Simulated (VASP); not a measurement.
# TaGe3W2 (P-3m1) in VASP: single point with PBE

Aim: the single point of TaGe3W2 with PBE.

All numbers are computed with VASP 6.6.1; they aren't measurements. Logs are shortened: lines on timing, memory, paths and dates and some standing lists are left out, and cuts for length are marked.

## Step 1: The cell of the first run

The structure is trigonal, space group P-3m1 (No. 164). Conventional cell: a = 4.663 Å, b = 4.663 Å, c = 5.243 Å, α = 90.00°, β = 90.00°, γ = 120.00°. Ta (site symmetry -3m) has 8 Ge at 2.62 to 3.15 Å and 6 W at 2.86 Å within 3.5 Å. Ge (site symmetry 3m) has 5 W at 2.59 to 2.77 Å and 6 Ge at 2.87 to 3.35 Å and 3 Ta at 3.15 Å within 3.4 Å. Within 3.5 Å of Ge (site symmetry -3m) lie 2 Ta at 2.62 Å and 6 Ge at 2.87 Å and 6 W at 3.16 Å. W (site symmetry 3m) has 8 Ge at 2.59 to 3.16 Å and 3 Ta at 2.86 Å and 3 W at 3.32 Å within 3.4 Å.

The cell was generated, and may not be a known phase.

## Step 2: Single point, PBE

Input file INCAR:

```
SYSTEM = TaGe3W2
  ALGO = Normal
  EDIFF = 1E-6
  ENCUT = 500
  GGA = PE
  GGA_COMPAT = .FALSE.
  ISIF = 2
  ISMEAR = 0
  LASPH = .TRUE.
  LCHARG = .FALSE.
  LREAL = .FALSE.
  LWAVE = .FALSE.
  NBANDS = 50
  NELM = 120
  PREC = Accurate
  SIGMA = 0.2
```

Input file KPOINTS:

```
k-points
0
G
  4 4 3
  0 0 0
```

Input file POSCAR:

```
TaGe3W2
1.0
    4.6628639869     -0.0000000030      0.0000000000
   -2.3314319908      4.0381586685      0.0000000000
    0.0000000000      0.0000000000      5.2434707047
Ta Ge W
1 3 2
Direct
    0.0000000000      0.0000000000      0.0000000000
    0.3333333333      0.6666666667      0.6899010962
    0.6666666667      0.3333333333      0.3100989038
    0.0000000000      0.0000000000      0.5000000000
    0.3333333333      0.6666666667      0.1845969958
    0.6666666667      0.3333333333      0.8154030042
```

Potentials or basis: VASP PAW PBE potentials, release 64 (Ta_pv, Ge_d, W_sv).

Command:

```console
cat potpaw_PBE.64/Ta_pv/POTCAR potpaw_PBE.64/Ge_d/POTCAR potpaw_PBE.64/W_sv/POTCAR > POTCAR
mpirun -np 1 vasp_std > vasp.out
```

OUTCAR:

```text
SYSTEM = TaGe3W2
   EDIFF = 1E-6
   ENCUT = 500
   GGA = PE
   ISIF = 2
   ISMEAR = 0
   LASPH = .TRUE.
   LREAL = .FALSE.
   NELM = 120
   PREC = Accurate

 ion  position               nearest neighbor table
   1  0.000  0.000  0.000-   4 2.62   4 2.62   6 2.86   5 2.86   5 2.86   6 2.86   6 2.86   5 2.86
                             2 3.15   3 3.15   2 3.15   3 3.15   2 3.15   3 3.15
   2  0.333  0.667  0.690-   5 2.59   5 2.65   6 2.77   6 2.77   6 2.77   4 2.87   4 2.87   4 2.87
                             1 3.15   1 3.15   1 3.15
   3  0.667  0.333  0.310-   6 2.59   6 2.65   5 2.77   5 2.77   5 2.77   4 2.87   4 2.87   4 2.87
                             1 3.15   1 3.15   1 3.15
   4  0.000  0.000  0.500-   1 2.62   1 2.62   3 2.87   2 2.87   2 2.87   3 2.87   3 2.87   2 2.87
                             6 3.16   5 3.16   6 3.16   5 3.16   6 3.16   5 3.16
   5  0.333  0.667  0.185-   2 2.59   2 2.65   3 2.77   3 2.77   3 2.77   1 2.86   1 2.86   1 2.86
                             4 3.16   4 3.16   4 3.16   6 3.32   6 3.32   6 3.32
   6  0.667  0.333  0.815-   3 2.59   3 2.65   2 2.77   2 2.77   2 2.77   1 2.86   1 2.86   1 2.86
                             4 3.16   4 3.16   4 3.16   5 3.32   5 3.32   5 3.32

  LATTYP: Found a hexagonal cell.
 ALAT       =     4.6628639869
 C/A-ratio  =     1.1245171893

  Lattice vectors:

 A1 = (   4.6628639869,  -0.0000000030,   0.0000000000)
 A2 = (  -2.3314319908,   4.0381586685,   0.0000000000)
 A3 = (   0.0000000000,   0.0000000000,   5.2434707047)

Analysis of symmetry for initial positions (statically):
=====================================================================
 Subroutine PRICEL returns:
 Original cell was already a primitive cell.

 Routine SETGRP: Setting up the symmetry group for a
 hexagonal supercell.

 Subroutine GETGRP returns: Found 12 space group operations
 (whereof 12 operations were pure point group operations)
 out of a pool of 24 trial point group operations.

The static configuration has the point symmetry D_3d.

Analysis of symmetry for dynamics (positions and initial velocities):
=====================================================================
 Subroutine PRICEL returns:
 Original cell was already a primitive cell.

 Routine SETGRP: Setting up the symmetry group for a
 hexagonal supercell.

 Subroutine GETGRP returns: Found 12 space group operations
 (whereof 12 operations were pure point group operations)
 out of a pool of 24 trial point group operations.

The dynamic configuration has the point symmetry D_3d.

 Subroutine INISYM returns: Found 12 space group operations
 (whereof 12 operations are pure point group operations),
 and found     1 'primitive' translations

----------------------------------------------------------------------------------------

                                     Primitive cell

  volume of cell :      98.7313

  direct lattice vectors                    reciprocal lattice vectors
     4.662863987 -0.000000003  0.000000000     0.214460470  0.123818810  0.000000000
    -2.331431991  4.038158669  0.000000000     0.000000000  0.247637620  0.000000000
     0.000000000  0.000000000  5.243470705     0.000000000  0.000000000  0.190713376

  length of vectors
     4.662863987  4.662863987  5.243470705     0.247637620  0.247637620  0.190713376

  position of ions in fractional coordinates (direct lattice)
     0.000000000  0.000000000  0.000000000
     0.333333333  0.666666667  0.689901096
     0.666666667  0.333333333  0.310098904
     0.000000000  0.000000000  0.500000000
     0.333333333  0.666666667  0.184596996
     0.666666667  0.333333333  0.815403004

  ion indices of the primitive-cell ions
   primitive index   ion index
                 1           1
                 2           2
                 3           3
                 4           4
                 5           5
                 6           6

----------------------------------------------------------------------------------------

 KPOINTS: k-points

Automatic generation of k-mesh.
 Grid dimensions read from file:
 generate k-points for:    4    4    3

 Generating k-lattice:

  Cartesian coordinates                     Fractional coordinates (reciprocal lattice)
     0.053615117  0.030954702  0.000000000     0.250000000  0.000000000  0.000000000
     0.000000000  0.061909405  0.000000000    -0.000000000  0.250000000  0.000000000
     0.000000000  0.000000000  0.063571125     0.000000000  0.000000000  0.333333333

  Length of vectors
     0.061909405  0.061909405  0.063571125

  Shift w.r.t. Gamma in fractional coordinates (k-lattice)
     0.000000000  0.000000000  0.000000000

 Subroutine IBZKPT returns following result:
 ===========================================

 Found      9 irreducible k-points:

 Following reciprocal coordinates:
            Coordinates               Weight
  0.000000  0.000000  0.000000      1.000000
  0.250000  0.000000  0.000000      6.000000
  0.500000  0.000000  0.000000      3.000000
  0.250000  0.250000  0.000000      6.000000
  0.000000  0.000000  0.333333      2.000000
  0.250000  0.000000  0.333333      6.000000
  0.000000  0.250000  0.333333      6.000000
  0.500000  0.000000  0.333333      6.000000
  0.250000  0.250000  0.333333     12.000000
   k-points           NKPTS =      9   k-points in BZ     NKDIM =      9   number of bands    NBANDS=     50
   number of dos      NEDOS =    301   number of ions     NIONS =      6
   total plane-waves  NPLWV =  51840
   dimension x,y,z NGX =    36 NGY =   36 NGZ =   40
   dimension x,y,z NGXF=    72 NGYF=   72 NGZF=   80
   ions per type =               1   3   2
   NGX,Y,Z   is equivalent  to a cutoff of  12.84, 12.84, 12.68 a.u.
   NGXF,Y,Z  is equivalent  to a cutoff of  25.67, 25.67, 25.36 a.u.
 SYSTEM =  TaGe3W2
   PREC   = accura    normal or accurate (medium, high low for compatibility)
   ISTART =      0    job   : 0-new  1-cont  2-samecut
   ICHARG =      2    charge: 1-file 2-atom 10-const
   ISPIN  =      1    spin polarized calculation?
   LNONCOLLINEAR =      F non collinear calculations
   LSORBIT =      F    spin-orbit coupling
   LASPH  =      T    aspherical Exc in radial PAW
   ENCUT  =  500.0 eV  36.75 Ry    6.06 a.u.   8.50  8.50  9.56*2*pi/ulx,y,z
   NELM   =    120;   NELMIN=  2; NELMDL= -5     # of ELM steps
   EDIFF  = 0.1E-05   stopping-criterion for ELM
   LREAL  =      F    real-space projection
   EDIFFG = 0.1E-04   stopping-criterion for IOM
   NSW    =      0    number of steps for IOM
   IBRION =     -1    ionic relax: 0-MD 1-quasi-New 2-CG
   NFREE  =      0    steps in history (QN), initial steepest desc. (CG)
   ISIF   =      2    stress and relaxation
   ISYM   =      2    0-nonsym 1-usesym 2-fastsym
   POTIM  = 0.5000    time-step for ionic-motion
   TEBEG  =    0.0;   TEEND  =   0.0 temperature during run
   PSTRESS=    0.0 pullay stress
   NELECT =      81.0000    total number of electrons
   NUPDOWN=      -1.0000    fix difference up-down
   EMIN   =  10.00;   EMAX   =-10.00  energy-range for DOS
   EFERMI =   0.00;   METHOD = LEGACY
   ISMEAR =     0;   SIGMA  =   0.20  broadening in eV -4-tet -1-fermi 0-gaus
   EFERMI_NEDOS =   21; number of points for ismear=-14 and -15
   IALGO  =     38    algorithm
   IMIX   =      4    mixing-type and parameters
     AMIX     =   0.40;   BMIX     =  1.00
     AMIX_MAG =   1.60;   BMIX_MAG =  1.00
  volume/ion in A,a.u.               =      16.46       111.05
  Fermi-wavevector in a.u.,A,eV,Ry     =   1.532562  2.896123 31.956652  2.348748
  Thomas-Fermi vector in A             =   2.639751
   LORBIT       =      0    0 simple, 1 ext, 2 COOP (PROOUT), +10 PAW based schemes
   GGA     = PE    functional components
   LHFCALC =     F    Hartree Fock is set to
   AEXX    =    0.0000 exact exchange contribution
   IVDW    =     0    specifies the selected vdW correction
   LEPSILON=     F    determine dielectric tensor
   LRPA    =     F    only Hartree local field effects (RPA)
 non-spin polarized calculation
 Gauss-broadening in eV      SIGMA  =   0.20
  energy-cutoff  :      500.00
  volume of cell :       98.73
 maximum number of plane-waves:      2533
 NGX is ok and might be reduce to    36

 number of electron      80.9999992 magnetization

 Free energy of the ion-electron system (eV)
  ---------------------------------------------------
  ext. energy  EPLUGINS =         0.00000000
  ---------------------------------------------------
  free energy    TOTEN  =       -49.44872945 eV

  energy without entropy =      -49.38065911  energy(sigma->0) =      -49.41469428

 E-fermi :   8.8439     XC(G=0): -12.6733

 val. band max:        8.8156920632   @ k =   0.0000   0.2500   0.3333
 cond. band min:       9.0208092182   @ k =   0.2500   0.2500   0.3333
 fundamental gap:      0.2051171550
 Fermi energy:         8.8438554188

 k-point     1 :       0.0000    0.0000    0.0000
  band No.  band energies     occupation
      1     -65.1122      2.00000
      2     -65.1054      2.00000
      3     -29.4886      2.00000
      4     -29.4246      2.00000
      5     -29.3067      2.00000
      6     -29.3067      2.00000
[... 42 lines left out ...]
     49      11.9251      0.00000
     50      13.5346      0.00000

 k-point     2 :       0.2500    0.0000    0.0000
  band No.  band energies     occupation
      1     -65.1113      2.00000
      2     -65.1063      2.00000
      3     -29.4852      2.00000
      4     -29.4381      2.00000
      5     -29.3236      2.00000
      6     -29.3073      2.00000
[... 42 lines left out ...]
     49      12.2644      0.00000
     50      12.6483      0.00000

 k-point     3 :       0.5000    0.0000    0.0000
  band No.  band energies     occupation
      1     -65.1100      2.00000
      2     -65.1077      2.00000
      3     -29.4803      2.00000
      4     -29.4536      2.00000
      5     -29.3359      2.00000
      6     -29.2888      2.00000
[... 307 lines left out ...]
     49      13.0100      0.00000
     50      13.4519      0.00000

 k-point     9 :       0.2500    0.2500    0.3333
  band No.  band energies     occupation
      1     -65.1099      2.00000
      2     -65.1077      2.00000
      3     -29.4812      2.00000
      4     -29.4639      2.00000
      5     -29.3195      2.00000
      6     -29.2971      2.00000
[... 42 lines left out ...]
     49      12.9846      0.00000
     50      13.6326      0.00000

------------------------ aborting loop because EDIFF is reached ----------------------------------------

  FORCE on cell =-STRESS in cart. coord.  units (eV):
  Direction    XX          YY          ZZ          XY          YZ          ZX
  --------------------------------------------------------------------------------------
  -------------------------------------------------------------------------------------
  Total        0.1968702      0.1968702      0.1153734      0.0000000      0.0000000     -0.0000000
  in kB        3.1947406      3.1947406      1.8722393      0.0000000      0.0000000     -0.0000000
  external PRESSURE =       2.7539068 kB  Pullay stress =       0.0000000 kB

 VOLUME and BASIS-vectors are now :
 -----------------------------------------------------------------------------
  energy-cutoff  :      500.00
  volume of cell :       98.73
      direct lattice vectors                 reciprocal lattice vectors
     4.662863987 -0.000000003  0.000000000     0.214460470  0.123818810  0.000000000
    -2.331431991  4.038158669  0.000000000     0.000000000  0.247637620  0.000000000
     0.000000000  0.000000000  5.243470705     0.000000000  0.000000000  0.190713376

 POSITION                                       TOTAL-FORCE (eV/Angst)
 -----------------------------------------------------------------------------------
      0.00000      0.00000      0.00000         0.000000      0.000000      0.000000
      0.00000      2.69211      3.61748         0.000000      0.000000     -0.030388
      2.33143      1.34605      1.62599         0.000000     -0.000000      0.030388
      0.00000      0.00000      2.62174         0.000000      0.000000      0.000000
      0.00000      2.69211      0.96793        -0.000000      0.000000      0.012356
      2.33143      1.34605      4.27554        -0.000000      0.000000     -0.012356
 -----------------------------------------------------------------------------------
    total drift:                                0.000000     -0.000000     -0.000000

  FREE ENERGIE OF THE ION-ELECTRON SYSTEM (eV)
  ---------------------------------------------------
  free  energy   TOTEN  =       -49.4487294453 eV

  energy  without entropy=      -49.3806591063  energy(sigma->0) =      -49.41469428
```

Run time: 69 s. Hardware: 1 thread of Intel Xeon 8481C, shared host; peak memory 0.23 GiB.

What came out:

```
Free energy            : -49.4487 eV
Pressure               : 0.3 GPa
Largest force          : 0.030 eV/Å
Band gap on the k mesh : zero (an odd number of electrons rules out a gap without spin polarisation)
```

Forces in eV/Å, atoms in the order of the input:
```
Ta   0.000  0.000  0.000
Ge   0.000  0.000 -0.030
Ge   0.000  0.000  0.030
Ge   0.000  0.000  0.000
W    0.000  0.000  0.012
W    0.000  0.000 -0.012
```

Levels at points of the mesh, in eV from the Fermi level:
```
           k point  band 38  band 39  band 40  band 41  band 42  band 43  band 44  band 45
(0.00, 0.00, 0.00)    -1.07    -1.07    -1.01    -1.01     1.09     1.29     2.06     2.73
(0.50, 0.00, 0.00)    -1.64    -1.08    -0.80     0.26     0.92     1.46     1.87     2.12
```

Caveat: the k points lie up to 0.40 Å⁻¹ apart, too coarse for converged energies and pressures of a metal; spin-orbit coupling is left out, which moves the levels of the heavy elements; an odd number of electrons without spin polarisation forces a metal; a magnetic or distorted state may lie lower.

The gap in the log of VASP goes by the Fermi energy; the results here count the filled bands.